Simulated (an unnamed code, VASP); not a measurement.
# BeBr: VASP beside the unnamed code

```xyz
2
Lattice="3.2311 0.0000 0.0000 0.0000 3.2311 0.0000 0.0000 0.0000 3.2311" Properties=species:S:1:pos:R:3 pbc="T T T"
Be    0.0000    0.0000    0.0000
Br    1.6155    1.6155    1.6155
```

Alike in both runs: functional PBE; k mesh 5 × 5 × 5; no spin polarisation.

The unnamed code relaxed the structure, and its values are those at the end. VASP's run is a single point on that final structure, the one shown.

|  | VASP | unnamed code |
| --- | --- | --- |
| version | VASP 6.6.1 | unnamed code |
| potentials or method | VASP PAW PBE potentials, release 64 (Be, Br) | PAW plane waves |
| plane-wave cutoff (eV) | 600 | 420 |
| occupations | fermi-dirac, width 0.1 eV | fermi-dirac |
| valence electrons in the cell | 9 | 9 |

|  | VASP | unnamed code | unnamed code less VASP |
| --- | --- | --- | --- |
| gap on the k mesh at the Fermi level (eV) | none | none | - |
| pressure (GPa) | 0.0 | 0.0 | -0.02 |

A gap of «none» marks a metal or a gap that the smearing closes.

The k mesh is coarse, so the values compare programs but aren't converged.

Cost of the runs:

|  | VASP | unnamed code |
| --- | --- | --- |
| wall time | not given | 4.4 s |
| run on | 1 core | 1 thread |
| processor | Intel Xeon 8481C | Intel Xeon Platinum 8259CL (Skylake/Cascade Lake) |
| launch command | `mpirun -np 1 vasp_std > vasp.out` | `dft run input.yaml --threads 1 --pin off --max-ram 2560MiB --backend cpu --events-out ev --progress --plain --runs-dir out` |

Each time is that of a single run on a host shared with other jobs, which can slow it. The unnamed code's time covers its whole relaxation, of 7 steps. The unnamed code was a development build.
